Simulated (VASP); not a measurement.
# Yb (Pm-3m) in VASP: notebook

Yb is run at these levels: BLYP; tasks: single point.

Everything below comes from runs of VASP 6.6.1. Logs are shortened: lines on timing, memory, paths and dates and some standing lists are left out, and cuts for length are marked.

**1. The cell of the first run**

The structure is cubic, space group Pm-3m (No. 221). Conventional cell: a = 3.497 Å, b = 3.497 Å, c = 3.497 Å, α = 90.00°, β = 90.00°, γ = 90.00°. Yb (site symmetry m-3m) has 6 Yb at 3.50 Å within 4.6 Å.

This isn't the form of Yb at room conditions, which is fcc.

**2. Single point, BLYP (42.76 Å³/atom)**

The input, INCAR:

```
PREC = Accurate
ENCUT = 600
EDIFF = 1E-6
ISMEAR = -1
SIGMA = 0.1
LREAL = F
LASPH = T
NELM = 200
ALGO = Normal
ISIF = 2
LWAVE = F
LCHARG = F
GGA = B5
ALDAX = 1.0
AGGAX = 1.0
AGGAC = 1.0
ALDAC = 0.0
NBANDS = 18
GGA_COMPAT = F
LMAXMIX = 6
```

The input, KPOINTS:

```
Automatic mesh
0
Gamma
  10 10 10
```

The input, POSCAR:

```
Yb
1.0
    3.4969872970      0.0000000000      0.0000000000
    0.0000000000      3.4969872970      0.0000000000
    0.0000000000      0.0000000000      3.4969872970
Yb
1
Direct
    0.0000000000      0.0000000000      0.0000000000
```

Potentials or basis: VASP PAW PBE potentials, release 64 (Yb).

Launch:

```console
$ cat potpaw_PBE.64/Yb/POTCAR > POTCAR
$ mpirun -np 1 vasp_std > vasp.out
```

OUTCAR:

```text
PREC = Accurate
   ENCUT = 600
   EDIFF = 1E-6
   ISMEAR = -1
   LREAL = F
   LASPH = T
   NELM = 200
   ISIF = 2
   GGA = B5

 ion  position               nearest neighbor table
   1  0.000  0.000  0.000-

  LATTYP: Found a simple cubic cell.
 ALAT       =     3.4969872970

  Lattice vectors:

 A1 = (   3.4969872970,   0.0000000000,   0.0000000000)
 A2 = (   0.0000000000,   3.4969872970,   0.0000000000)
 A3 = (   0.0000000000,   0.0000000000,   3.4969872970)

Analysis of symmetry for initial positions (statically):
=====================================================================
 Subroutine PRICEL returns:
 Original cell was already a primitive cell.

 Routine SETGRP: Setting up the symmetry group for a
 simple cubic supercell.

 Subroutine GETGRP returns: Found 48 space group operations
 (whereof 48 operations were pure point group operations)
 out of a pool of 48 trial point group operations.

The static configuration has the point symmetry O_h .

Analysis of symmetry for dynamics (positions and initial velocities):
=====================================================================
 Subroutine PRICEL returns:
 Original cell was already a primitive cell.

 Routine SETGRP: Setting up the symmetry group for a
 simple cubic supercell.

 Subroutine GETGRP returns: Found 48 space group operations
 (whereof 48 operations were pure point group operations)
 out of a pool of 48 trial point group operations.

The dynamic configuration has the point symmetry O_h .

 Subroutine INISYM returns: Found 48 space group operations
 (whereof 48 operations are pure point group operations),
 and found     1 'primitive' translations

----------------------------------------------------------------------------------------

                                     Primitive cell

  volume of cell :      42.7644

  direct lattice vectors                    reciprocal lattice vectors
     3.496987297  0.000000000  0.000000000     0.285960433  0.000000000  0.000000000
     0.000000000  3.496987297  0.000000000     0.000000000  0.285960433  0.000000000
     0.000000000  0.000000000  3.496987297     0.000000000  0.000000000  0.285960433

  length of vectors
     3.496987297  3.496987297  3.496987297     0.285960433  0.285960433  0.285960433

  position of ions in fractional coordinates (direct lattice)
     0.000000000  0.000000000  0.000000000

  ion indices of the primitive-cell ions
   primitive index   ion index
                 1           1

----------------------------------------------------------------------------------------

 KPOINTS: Automatic mesh

Automatic generation of k-mesh.
 Grid dimensions read from file:
 generate k-points for:   10   10   10

 Generating k-lattice:

  Cartesian coordinates                     Fractional coordinates (reciprocal lattice)
     0.028596043  0.000000000  0.000000000     0.100000000  0.000000000  0.000000000
     0.000000000  0.028596043  0.000000000     0.000000000  0.100000000  0.000000000
     0.000000000  0.000000000  0.028596043     0.000000000  0.000000000  0.100000000

  Length of vectors
     0.028596043  0.028596043  0.028596043

  Shift w.r.t. Gamma in fractional coordinates (k-lattice)
     0.000000000  0.000000000  0.000000000

 Subroutine IBZKPT returns following result:
 ===========================================

 Found     56 irreducible k-points:

 Following reciprocal coordinates:
            Coordinates               Weight
  0.000000  0.000000  0.000000      1.000000
  0.100000  0.000000  0.000000      6.000000
  0.200000  0.000000  0.000000      6.000000
  0.300000  0.000000  0.000000      6.000000
  0.400000  0.000000  0.000000      6.000000
  0.500000  0.000000  0.000000      3.000000
[... 16 lines left out ...]
  0.200000  0.100000  0.100000     24.000000
  0.300000  0.100000  0.100000     24.000000
 [... further k-points ...]
   k-points           NKPTS =     56   k-points in BZ     NKDIM =     56   number of bands    NBANDS=     18
   number of dos      NEDOS =    301   number of ions     NIONS =      1
   total plane-waves  NPLWV =  21952
   dimension x,y,z NGX =    28 NGY =   28 NGZ =   28
   dimension x,y,z NGXF=    56 NGYF=   56 NGZF=   56
   ions per type =               1
   NGX,Y,Z   is equivalent  to a cutoff of  13.31, 13.31, 13.31 a.u.
   NGXF,Y,Z  is equivalent  to a cutoff of  26.62, 26.62, 26.62 a.u.
 SYSTEM =  unknown system
   PREC   = accura    normal or accurate (medium, high low for compatibility)
   ISTART =      0    job   : 0-new  1-cont  2-samecut
   ICHARG =      2    charge: 1-file 2-atom 10-const
   ISPIN  =      1    spin polarized calculation?
   LNONCOLLINEAR =      F non collinear calculations
   LSORBIT =      F    spin-orbit coupling
   LASPH  =      T    aspherical Exc in radial PAW
   ENCUT  =  600.0 eV  44.10 Ry    6.64 a.u.   6.98  6.98  6.98*2*pi/ulx,y,z
   NELM   =    200;   NELMIN=  2; NELMDL= -5     # of ELM steps
   EDIFF  = 0.1E-05   stopping-criterion for ELM
   LREAL  =      F    real-space projection
   EDIFFG = 0.1E-04   stopping-criterion for IOM
   NSW    =      0    number of steps for IOM
   IBRION =     -1    ionic relax: 0-MD 1-quasi-New 2-CG
   NFREE  =      0    steps in history (QN), initial steepest desc. (CG)
   ISIF   =      2    stress and relaxation
   ISYM   =      2    0-nonsym 1-usesym 2-fastsym
   POTIM  = 0.5000    time-step for ionic-motion
   TEBEG  =    0.0;   TEEND  =   0.0 temperature during run
   PSTRESS=    0.0 pullay stress
   NELECT =      24.0000    total number of electrons
   NUPDOWN=      -1.0000    fix difference up-down
   EMIN   =  10.00;   EMAX   =-10.00  energy-range for DOS
   EFERMI =   0.00;   METHOD = LEGACY
   ISMEAR =    -1;   SIGMA  =   0.10  broadening in eV -4-tet -1-fermi 0-gaus
   EFERMI_NEDOS =   21; number of points for ismear=-14 and -15
   IALGO  =     38    algorithm
   IMIX   =      4    mixing-type and parameters
     AMIX     =   0.40;   BMIX     =  1.00
     AMIX_MAG =   1.60;   BMIX_MAG =  1.00
  volume/ion in A,a.u.               =      42.76       288.59
  Fermi-wavevector in a.u.,A,eV,Ry     =   1.350365  2.551820 24.810030  1.823486
  Thomas-Fermi vector in A             =   2.477876
   LORBIT       =      0    0 simple, 1 ext, 2 COOP (PROOUT), +10 PAW based schemes
   GGA     = B5    functional components
   LHFCALC =     F    Hartree Fock is set to
   AEXX    =    0.0000 exact exchange contribution
   IVDW    =     0    specifies the selected vdW correction
   LEPSILON=     F    determine dielectric tensor
   LRPA    =     F    only Hartree local field effects (RPA)
 non-spin polarized calculation
  energy-cutoff  :      600.00
  volume of cell :       42.76
 maximum number of plane-waves:      1472
 NGX is ok and might be reduce to    28

 number of electron      24.0000006 magnetization

 Free energy of the ion-electron system (eV)
  ---------------------------------------------------
  ext. energy  EPLUGINS =         0.00000000
  ---------------------------------------------------
  free energy    TOTEN  =        -2.33160365 eV

  energy without entropy =       -2.24800179  energy(sigma->0) =       -2.28980272

 E-fermi :   1.3601     XC(G=0):  -8.2173

 val. band max:        1.3253711078   @ k =   0.5000   0.0000   0.0000
 cond. band min:       1.3718236324   @ k =   0.5000   0.3000   0.3000
 fundamental gap:      0.0464525246
 Fermi energy:         1.3600837956

 k-point     1 :       0.0000    0.0000    0.0000
  band No.  band energies     occupation
      1     -50.4157      2.00000
      2     -22.8497      2.00000
      3     -22.8497      2.00000
      4     -22.8497      2.00000
      5      -3.1857      2.00000
      6       0.8178      1.99121
[... 10 lines left out ...]
     17       7.1834      0.00000
     18      10.4437      0.00000

 k-point     2 :       0.1000    0.0000    0.0000
  band No.  band energies     occupation
      1     -50.4144      2.00000
      2     -22.8811      2.00000
      3     -22.8471      2.00000
      4     -22.8471      2.00000
      5      -3.0213      2.00000
      6       0.8112      1.99177
[... 10 lines left out ...]
     17       7.2061      0.00000
     18       9.5973      0.00000

 k-point     3 :       0.2000    0.0000    0.0000
  band No.  band energies     occupation
      1     -50.4113      2.00000
      2     -22.9624      2.00000
      3     -22.8402      2.00000
      4     -22.8402      2.00000
      5      -2.5557      2.00000
      6       0.7954      1.99296
[... 10 lines left out ...]
     17       7.2664      0.00000
     18       8.4521      0.00000

 k-point     4 :       0.3000    0.0000    0.0000
  band No.  band energies     occupation
      1     -50.4073      2.00000
      2     -23.0610      2.00000
      3     -22.8317      2.00000
      4     -22.8317      2.00000
      5      -1.8671      2.00000
      6       0.7698      1.99455
[... 10 lines left out ...]
     17       7.3427      0.00000
     18       7.9581      0.00000

 k-point     5 :       0.4000    0.0000    0.0000
  band No.  band energies     occupation
      1     -50.4042      2.00000
      2     -23.1393      2.00000
      3     -22.8248      2.00000
      4     -22.8248      2.00000
      5      -1.1005      2.00000
      6       0.7450      1.99574
[... 10 lines left out ...]
     17       7.4059      0.00000
     18       8.2742      0.00000

 k-point     6 :       0.5000    0.0000    0.0000
  band No.  band energies     occupation
      1     -50.4029      2.00000
      2     -23.1688      2.00000
      3     -22.8222      2.00000
      4     -22.8222      2.00000
      5      -0.6641      2.00000
      6       0.7177      1.99676
[... 10 lines left out ...]
     17       7.4304      0.00000
     18       8.6492      0.00000

 k-point     7 :       0.1000    0.1000    0.0000
  band No.  band energies     occupation
      1     -50.4132      2.00000
      2     -22.8798      2.00000
      3     -22.8770      2.00000
      4     -22.8445      2.00000
      5      -2.8571      2.00000
      6       0.8106      1.99182
[... 10 lines left out ...]
     17       6.9743      0.00000
     18       9.8903      0.00000

 k-point     8 :       0.2000    0.1000    0.0000
  band No.  band energies     occupation
      1     -50.4101      2.00000
      2     -22.9595      2.00000
      3     -22.8712      2.00000
      4     -22.8376      2.00000
      5      -2.3923      2.00000
      6       0.7962      1.99291
[... 10 lines left out ...]
     17       6.9707      0.00000
     18       8.8868      0.00000
[... 229 lines left out ...]
     17       5.5413      0.00000
     18       8.7677      0.00000

 k-point    20 :       0.5000    0.4000    0.0000
  band No.  band energies     occupation
      1     -50.3916      2.00000
      2     -23.1333      2.00000
      3     -23.1011      2.00000
      4     -22.7983      2.00000
      5       0.7140      1.99688
      6       0.7685      1.99462
[... 10 lines left out ...]
     17       5.5444      0.00000
     18       8.6929      0.00000

 k-point    21 :       0.5000    0.5000    0.0000
  band No.  band energies     occupation
      1     -50.3904      2.00000
      2     -23.1296      2.00000
      3     -23.1296      2.00000
      4     -22.7958      2.00000
      5       0.7037      1.99718
      6       0.7634      1.99489
[... 10 lines left out ...]
     17       5.3988      0.00000
     18       8.6390      0.00000

 k-point    22 :       0.1000    0.1000    0.1000
  band No.  band energies     occupation
      1     -50.4120      2.00000
      2     -22.8784      2.00000
      3     -22.8743      2.00000
      4     -22.8743      2.00000
      5      -2.6932      2.00000
      6       0.8140      1.99153
[... 10 lines left out ...]
     17       6.5828      0.00000
     18      10.1252      0.00000

 k-point    23 :       0.2000    0.1000    0.1000
  band No.  band energies     occupation
      1     -50.4089      2.00000
      2     -22.9565      2.00000
      3     -22.8697      2.00000
      4     -22.8673      2.00000
      5      -2.2294      2.00000
      6       0.7997      1.99266
[... 10 lines left out ...]
     17       6.6222      0.00000
     18       9.3011      0.00000

 k-point    24 :       0.3000    0.1000    0.1000
  band No.  band energies     occupation
      1     -50.4049      2.00000
      2     -23.0543      2.00000
      3     -22.8609      2.00000
      4     -22.8585      2.00000
      5      -1.5425      2.00000
      6       0.7730      1.99438
[... 10 lines left out ...]
     17       6.7246      0.00000
     18       8.5774      0.00000

 [... further k-points ...]

------------------------ aborting loop because EDIFF is reached ----------------------------------------

  FORCE on cell =-STRESS in cart. coord.  units (eV):
  Direction    XX          YY          ZZ          XY          YZ          ZX
  --------------------------------------------------------------------------------------
  -------------------------------------------------------------------------------------
  Total       -0.0680402     -0.0680402     -0.0680402      0.0000000      0.0000000      0.0000000
  in kB       -2.5491423     -2.5491423     -2.5491423      0.0000000      0.0000000      0.0000000
  external PRESSURE =      -2.5491423 kB  Pullay stress =       0.0000000 kB

 VOLUME and BASIS-vectors are now :
 -----------------------------------------------------------------------------
  energy-cutoff  :      600.00
  volume of cell :       42.76
      direct lattice vectors                 reciprocal lattice vectors
     3.496987297  0.000000000  0.000000000     0.285960433  0.000000000  0.000000000
     0.000000000  3.496987297  0.000000000     0.000000000  0.285960433  0.000000000
     0.000000000  0.000000000  3.496987297     0.000000000  0.000000000  0.285960433

 POSITION                                       TOTAL-FORCE (eV/Angst)
 -----------------------------------------------------------------------------------
      0.00000      0.00000      0.00000         0.000000      0.000000      0.000000
 -----------------------------------------------------------------------------------
    total drift:                               -0.000000      0.000000     -0.000000

  FREE ENERGIE OF THE ION-ELECTRON SYSTEM (eV)
  ---------------------------------------------------
  free  energy   TOTEN  =        -2.3316036469 eV

  energy  without entropy=       -2.2480017909  energy(sigma->0) =       -2.28980272
```

Run time: 3.6 min. Hardware: 1 thread of Intel Xeon (Emerald Rapids), shared host; peak memory 0.2 GiB.

Results:

- Free energy: -2.3316 eV
- Pressure: -0.3 GPa
- Band gap on the k mesh: zero (bands 12 and 13 overlap by 0.85 eV)

Caveat: the PAW data sets were made with another functional, which shifts forces and pressure a little; spin-orbit coupling is left out, which moves the levels of the heavy elements. Spin polarisation is off, so any magnetic state and its effect on volume and gap are missing.

**3. Single point, BLYP (37.63 Å³/atom)**

This run uses another cell than the first one, of 37.63 Å³/atom.

The input, INCAR:

```
SYSTEM = Yb
PREC = Accurate
ENCUT = 600
EDIFF = 1E-6
ISMEAR = -1
SIGMA = 0.1
LREAL = .FALSE.
LASPH = .TRUE.
NELM = 200
ALGO = Normal
ISIF = 2
LWAVE = .FALSE.
LCHARG = .FALSE.
GGA = B5
ALDAX = 1.0
AGGAX = 1.0
AGGAC = 1.0
ALDAC = 0.0
NBANDS = 18
GGA_COMPAT = .FALSE.
LMAXMIX = 6
```

The input, KPOINTS:

```
regular mesh
0
G
  10 10 10
  0 0 0
```

The input, POSCAR:

```
Yb
1.0
    3.3511068750      0.0000000000      0.0000000000
    0.0000000000      3.3511068750      0.0000000000
    0.0000000000      0.0000000000      3.3511068750
Yb
1
Direct
    0.0000000000      0.0000000000      0.0000000000
```

Potentials or basis: VASP PAW PBE potentials, release 64 (Yb).

Launch:

```console
$ cat potpaw_PBE.64/Yb/POTCAR > POTCAR
$ mpirun -np 1 vasp_std > vasp.out
```

Run time: 3.1 min. Hardware: 1 thread of Intel Xeon 8481C, shared host; peak memory 0.2 GiB.

The run converged. Its results:

```yaml
Free_energy: -2.3159 eV
Pressure: 2.0 GPa
Band_gap_on_the_k_mesh: zero (bands 12 and 13 overlap by 0.62 eV)
```

Levels at points of the mesh, in eV from the Fermi level:
```
           k point  band 9  band 10  band 11  band 12  band 13  band 14  band 15  band 16
(0.00, 0.00, 0.00)   -0.53    -0.53    -0.53    -0.47     0.51     0.51     6.44     6.44
(0.50, 0.00, 0.00)   -0.54    -0.49    -0.45    -0.45     0.13     1.26     3.77     3.77
(0.50, 0.50, 0.00)   -0.54    -0.52    -0.45    -0.44     0.50     3.45     3.45     4.38
(0.50, 0.50, 0.50)   -0.47    -0.47    -0.47     0.35     0.35     0.35     6.16     7.33
```

Caveat: the PAW data sets were made with another functional, which shifts forces and pressure a little; spin-orbit coupling is left out, which moves the levels of the heavy elements.

(Part 1 of 2 ends here.)

The gap in the log of VASP goes by the Fermi energy; the results here count the filled bands.